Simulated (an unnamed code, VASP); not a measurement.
One calculation of ScGa5S, two programs

The input INCAR:

```
PREC = Accurate ; ENCUT = 600
EDIFF = 1E-6 ; ISMEAR = 0
SIGMA = 0.2 ; LREAL = F
LASPH = T ; NELM = 60
ALGO = Normal ; ISIF = 3
LWAVE = F ; LCHARG = F
GGA = PE ; IBRION = 2
NSW = 36 ; EDIFFG = -0.08
```

File KPOINTS:

```
regular mesh
0
Gamma
  4 4 2
```

Contents of POSCAR:

```
ScGa5S
1.0
    4.0000000000      0.0000000000      0.0000000000
    0.0000000000      4.0000000000      0.0000000000
    0.0000000000      0.0000000000      8.0000000000
Sc Ga S
1 5 1
Direct
    0.0000000000      0.0000000000      0.0000000000
    0.0000000000      0.0000000000      0.5000000000
    0.0000000000      0.5000000000      0.2700000000
    0.0000000000      0.5000000000      0.7300000000
    0.5000000000      0.0000000000      0.7300000000
    0.5000000000      0.0000000000      0.2700000000
    0.5000000000      0.5000000000      0.0000000000
```

Input for the unnamed code:

```yaml
crystal:
  lattice:
    - [4.0, 0.0, 0.0]
    - [0.0, 4.0, 0.0]
    - [0.0, 0.0, 8.0]
  atoms:
    - { symbol: Sc, position: [0.0, 0.0, 0.0] }
    - { symbol: Ga, position: [0.0, 0.0, 0.5] }
    - { symbol: Ga, position: [0.0, 0.5, 0.27] }
    - { symbol: Ga, position: [0.0, 0.5, 0.73] }
    - { symbol: Ga, position: [0.5, 0.0, 0.73] }
    - { symbol: Ga, position: [0.5, 0.0, 0.27] }
    - { symbol: S, position: [0.5, 0.5, 0.0] }
basis:
  ecutwfc: 420
kpoints:
  mp_grid: { grid: [4, 4, 2] }
hamiltonian:
  xc: pbe
scf:
  occupations: { method: gaussian, width: 0.2 }
  lower_state_search: "off"
output:
  forces: true
  stress: true
  eigenvalues: true
relax:
  adjacent_minimum: "off"
  f_tol: 0.08
  max_steps: 16
  cell: { stress_tol: 0.8 }
```

Alike in both runs: task relaxation of cell and atoms; functional PBE; k mesh 4 × 4 × 2; occupations gaussian, width 0.2 eV; no spin polarisation.

```csv
,VASP,unnamed code
version,VASP 6.6.1,unnamed code
potentials or method,"VASP PAW PBE potentials, release 64 (Sc_sv, Ga_d, S)","scalar-relativistic, plane waves, PAW"
plane-wave cutoff (eV),600,420
valence electrons in the cell,82,82
```

The unnamed code gave:

| Quantity | Value |
| --- | --- |
| gap on the k mesh at the Fermi level, each at its own relaxed structure (eV) | none |
| relaxed volume (Å³/atom) | 19.84 |
| relaxed length of the cell vector where the two differ most in proportion (Å) | 10.322 |

Question: Which values does VASP return?

Answer: gap on the k mesh at the Fermi level, each at its own relaxed structure (eV): none; relaxed volume (Å³/atom): 19.85; relaxed length of the cell vector where the two differ most in proportion (Å): 10.240.

A gap of «none» marks a metal or a gap that the smearing closes.

The k mesh is coarse, so the values compare programs but aren't converged.

Cost of the runs:

- unnamed code: 82 s of wall time on 1 thread of an Arm Neoverse V1, started by `dft run input.yaml --threads 1 --pin off --max-ram 2560MiB --backend cpu --events-out ev --progress --plain --runs-dir out`.

Each run was timed once on a shared host, so it is rough. The unnamed code's time covers its whole relaxation, of 12 steps. The unnamed code was a development build.
